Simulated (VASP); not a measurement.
# MgCd2Se (P6/mmm) in VASP: single point with PBE

Aim: the single point of MgCd2Se with PBE.

All numbers are computed with VASP 6.6.1; they aren't measurements. Logs are shortened: lines on timing, memory, paths and dates and some standing lists are left out, and cuts for length are marked.

### 1 The cell of the first run

The structure is hexagonal, space group P6/mmm (No. 191). Conventional cell: a = 5.244 Å, b = 5.244 Å, c = 4.964 Å, α = 90.00°, β = 90.00°, γ = 120.00°. Mg (site symmetry 6/mmm) has 2 Se at 2.48 Å and 6 Cd at 3.03 Å within 3.3 Å. Within 4.0 Å of Cd (site symmetry -6m2) lie 3 Cd at 3.03 Å and 3 Mg at 3.03 Å and 6 Se at 3.92 Å. Se (site symmetry 6/mmm) has 2 Mg at 2.48 Å within 3.3 Å.

The cell was generated, and may not be a known phase.

### 2 Single point, PBE

Input file INCAR:

```
SYSTEM = MgCd2Se
PREC     = Accurate       ! precision mode
ENCUT    = 600            ! plane-wave cutoff, eV
EDIFF    = 1E-6           ! SCF threshold, eV
ISMEAR   = 0              ! smearing method
SIGMA    = 0.2            ! smearing width, eV
LREAL    = .False.        ! projectors in reciprocal space
LASPH    = .True.         ! aspherical terms in the spheres
NELM     = 120            ! most SCF steps
ALGO     = Normal         ! electronic algorithm
ISIF     = 2              ! what is computed and relaxed
LWAVE    = .False.        ! write WAVECAR
LCHARG   = .True.         ! write CHGCAR
GGA      = PE             ! functional
LELF     = .True.         ! ELF
LVHAR    = .True.       
NBANDS   = 24             ! bands
GGA_COMPAT= .False.
```

Input file KPOINTS:

```
regular mesh
0
Gamma
  5 5 4
  0 0 0
```

Input file POSCAR:

```
MgCd2Se
1.0
    5.2443246491     -0.0000000032      0.0000000000
   -2.6221623218      4.5417183734      0.0000000000
    0.0000000000      0.0000000000      4.9640345855
Mg Cd Se
1 2 1
Direct
    0.0000000000      0.0000000000      0.0000000000
    0.3333333333      0.6666666667      0.0000000000
    0.6666666667      0.3333333333      0.0000000000
    0.0000000000      0.0000000000      0.5000000000
```

Potentials or basis: VASP PAW PBE potentials, release 64 (Mg, Cd, Se).

On the command line:

```bash
> cat potpaw_PBE.64/Mg/POTCAR potpaw_PBE.64/Cd/POTCAR potpaw_PBE.64/Se/POTCAR > POTCAR
> mpirun -np 1 vasp_std > vasp.out
```

OUTCAR:

```text
SYSTEM = MgCd2Se
   PREC = Accurate
   ENCUT = 600
   EDIFF = 1E-6
   ISMEAR = 0
   LREAL = .False.
   LASPH = .True.
   NELM = 120
   ISIF = 2
   GGA = PE

 ion  position               nearest neighbor table
   1  0.000  0.000  0.000-   4 2.48   4 2.48   2 3.03   3 3.03   2 3.03   3 3.03   3 3.03   2 3.03

   2  0.333  0.667  0.000-   3 3.03   3 3.03   1 3.03   1 3.03   1 3.03   3 3.03
   3  0.667  0.333  0.000-   2 3.03   2 3.03   1 3.03   1 3.03   1 3.03   2 3.03
   4  0.000  0.000  0.500-   1 2.48   1 2.48

  LATTYP: Found a hexagonal cell.
 ALAT       =     5.2443246491
 C/A-ratio  =     0.9465536399

  Lattice vectors:

 A1 = (   5.2443246491,  -0.0000000032,   0.0000000000)
 A2 = (  -2.6221623218,   4.5417183734,   0.0000000000)
 A3 = (   0.0000000000,   0.0000000000,   4.9640345855)

Analysis of symmetry for initial positions (statically):
=====================================================================
 Subroutine PRICEL returns:
 Original cell was already a primitive cell.

 Routine SETGRP: Setting up the symmetry group for a
 hexagonal supercell.

 Subroutine GETGRP returns: Found 24 space group operations
 (whereof 24 operations were pure point group operations)
 out of a pool of 24 trial point group operations.

The static configuration has the point symmetry D_6h.

Analysis of symmetry for dynamics (positions and initial velocities):
=====================================================================
 Subroutine PRICEL returns:
 Original cell was already a primitive cell.

 Routine SETGRP: Setting up the symmetry group for a
 hexagonal supercell.

 Subroutine GETGRP returns: Found 24 space group operations
 (whereof 24 operations were pure point group operations)
 out of a pool of 24 trial point group operations.

The dynamic configuration has the point symmetry D_6h.

 Subroutine INISYM returns: Found 24 space group operations
 (whereof 24 operations are pure point group operations),
 and found     1 'primitive' translations

----------------------------------------------------------------------------------------

                                     Primitive cell

  volume of cell :     118.2346

  direct lattice vectors                    reciprocal lattice vectors
[... 76 lines left out ...]
   LNONCOLLINEAR =      F non collinear calculations
   LSORBIT =      F    spin-orbit coupling
   LASPH  =      T    aspherical Exc in radial PAW
   ENCUT  =  600.0 eV  44.10 Ry    6.64 a.u.  10.47 10.47  9.91*2*pi/ulx,y,z
   NELM   =    120;   NELMIN=  2; NELMDL= -5     # of ELM steps
   EDIFF  = 0.1E-05   stopping-criterion for ELM
   LREAL  =      F    real-space projection
   EDIFFG = 0.1E-04   stopping-criterion for IOM
   NSW    =      0    number of steps for IOM
   IBRION =     -1    ionic relax: 0-MD 1-quasi-New 2-CG
   NFREE  =      0    steps in history (QN), initial steepest desc. (CG)
   ISIF   =      2    stress and relaxation
   ISYM   =      2    0-nonsym 1-usesym 2-fastsym
   POTIM  = 0.5000    time-step for ionic-motion
   TEBEG  =    0.0;   TEEND  =   0.0 temperature during run
   PSTRESS=    0.0 pullay stress
   NELECT =      32.0000    total number of electrons
   NUPDOWN=      -1.0000    fix difference up-down
   EMIN   =  10.00;   EMAX   =-10.00  energy-range for DOS
   EFERMI =   0.00;   METHOD = LEGACY
   ISMEAR =     0;   SIGMA  =   0.20  broadening in eV -4-tet -1-fermi 0-gaus
   EFERMI_NEDOS =   21; number of points for ismear=-14 and -15
   IALGO  =     38    algorithm
   IMIX   =      4    mixing-type and parameters
     AMIX     =   0.40;   BMIX     =  1.00
     AMIX_MAG =   1.60;   BMIX_MAG =  1.00
  volume/ion in A,a.u.               =      29.56       199.47
  Fermi-wavevector in a.u.,A,eV,Ry     =   1.058953  2.001131 15.257317  1.121381
  Thomas-Fermi vector in A             =   2.194281
   LORBIT       =      0    0 simple, 1 ext, 2 COOP (PROOUT), +10 PAW based schemes
   GGA     = PE    functional components
   LHFCALC =     F    Hartree Fock is set to
   AEXX    =    0.0000 exact exchange contribution
   IVDW    =     0    specifies the selected vdW correction
   LEPSILON=     F    determine dielectric tensor
   LRPA    =     F    only Hartree local field effects (RPA)
 non-spin polarized calculation
 Gauss-broadening in eV      SIGMA  =   0.20
  energy-cutoff  :      600.00
  volume of cell :      118.23
 maximum number of plane-waves:      3979
 NGX is ok and might be reduce to    42

 number of electron      32.0000003 magnetization

 Free energy of the ion-electron system (eV)
  ---------------------------------------------------
  ext. energy  EPLUGINS =         0.00000000
  ---------------------------------------------------
  free energy    TOTEN  =        -6.98265748 eV

  energy without entropy =       -6.93884737  energy(sigma->0) =       -6.96075243

 E-fermi :   0.9065     XC(G=0):  -8.5080

 val. band max:        0.8042550872   @ k =   0.4000   0.0000   0.5000
 cond. band min:       0.9318314229   @ k =   0.2000   0.0000   0.0000
 fundamental gap:      0.1275763357
 Fermi energy:         0.9065018060

 k-point     1 :       0.0000    0.0000    0.0000
  band No.  band energies     occupation
      1     -11.1939      2.00000
      2      -7.8810      2.00000
      3      -7.7297      2.00000
      4      -7.7297      2.00000
      5      -7.6248      2.00000
      6      -7.6248      2.00000
[... 394 lines left out ...]
     23       8.7996      0.00000
     24       9.1084      0.00000

------------------------ aborting loop because EDIFF is reached ----------------------------------------

  FORCE on cell =-STRESS in cart. coord.  units (eV):
  Direction    XX          YY          ZZ          XY          YZ          ZX
  --------------------------------------------------------------------------------------
  -------------------------------------------------------------------------------------
  Total        0.3415331      0.3415331     -0.2301997     -0.0000000     -0.0000000      0.0000000
  in kB        4.6280584      4.6280584     -3.1193979     -0.0000000     -0.0000000      0.0000000
  external PRESSURE =       2.0455729 kB  Pullay stress =       0.0000000 kB

 VOLUME and BASIS-vectors are now :
 -----------------------------------------------------------------------------
  energy-cutoff  :      600.00
  volume of cell :      118.23
      direct lattice vectors                 reciprocal lattice vectors
     5.244324649 -0.000000003  0.000000000     0.190682322  0.110090490  0.000000000
    -2.622162322  4.541718373  0.000000000     0.000000000  0.220180980  0.000000000
     0.000000000  0.000000000  4.964034586     0.000000000  0.000000000  0.201449040

 POSITION                                       TOTAL-FORCE (eV/Angst)
 -----------------------------------------------------------------------------------
      0.00000      0.00000      0.00000         0.000000     -0.000000      0.000000
      0.00000      3.02781      0.00000         0.000000     -0.000000      0.000000
      2.62216      1.51391      0.00000        -0.000000      0.000000     -0.000000
      0.00000      0.00000      2.48202         0.000000     -0.000000      0.000000
 -----------------------------------------------------------------------------------
    total drift:                               -0.000000      0.000000      0.000000

  FREE ENERGIE OF THE ION-ELECTRON SYSTEM (eV)
  ---------------------------------------------------
  free  energy   TOTEN  =        -6.9826574801 eV

  energy  without entropy=       -6.9388473748  energy(sigma->0) =       -6.96075243
```

OSZICAR:

```text
N       E                     dE             d eps       ncg     rms          rms(c)
DAV:   1     0.212499922042E+03    0.21250E+03   -0.15783E+04   728   0.131E+03
DAV:   2     0.178024645274E+01   -0.21072E+03   -0.19940E+03   800   0.308E+02
DAV:   3    -0.796070417785E+01   -0.97410E+01   -0.96627E+01   856   0.653E+01
DAV:   4    -0.803717326906E+01   -0.76469E-01   -0.76405E-01   824   0.536E+00
DAV:   5    -0.803776856338E+01   -0.59529E-03   -0.59528E-03   880   0.459E-01    0.414E+00
DAV:   6    -0.699624746575E+01    0.10415E+01   -0.16815E+00   776   0.882E+00    0.304E+00
DAV:   7    -0.698909021583E+01    0.71572E-02   -0.29651E-01   800   0.223E+00    0.163E+00
DAV:   8    -0.698527074748E+01    0.38195E-02   -0.27138E-02   840   0.102E+00    0.328E-01
DAV:   9    -0.698231762447E+01    0.29531E-02   -0.71410E-03   888   0.479E-01    0.151E-01
DAV:  10    -0.698256753933E+01   -0.24991E-03   -0.94319E-04   816   0.152E-01    0.701E-02
DAV:  11    -0.698265474508E+01   -0.87206E-04   -0.11875E-04   816   0.592E-02    0.800E-03
DAV:  12    -0.698265686449E+01   -0.21194E-05   -0.51609E-06   768   0.134E-02    0.385E-03
DAV:  13    -0.698265748006E+01   -0.61558E-06   -0.10408E-06   712   0.423E-03
   1 F= -.69826575E+01 E0= -.69607524E+01  d E =-.438101E-01
```

Wall time 54 s (1 thread of Intel Xeon 8481C, shared host); peak memory 0.28 GiB.

What came out:

```yaml
Free_energy: -6.9827 eV
Pressure: 0.2 GPa
Band_gap_on_the_k_mesh: zero (bands 16 and 17 overlap by 1.81 eV)
```

Stress tensor (GPa, compression positive):
```
 0.46  0.00  0.00
 0.00  0.46  0.00
 0.00  0.00 -0.31
```

Levels at points of the mesh, in eV from the Fermi level:
```
           k point  band 13  band 14  band 15  band 16  band 17  band 18  band 19  band 20
(0.00, 0.00, 0.00)    -3.10    -1.47    -1.47     1.55     1.55     1.97     3.10     3.47
(0.00, 0.00, 0.50)    -1.71    -1.16    -1.16     0.74     1.89     1.89     2.39     2.39
```

The gap in the log of VASP goes by the Fermi energy; the results here count the filled bands.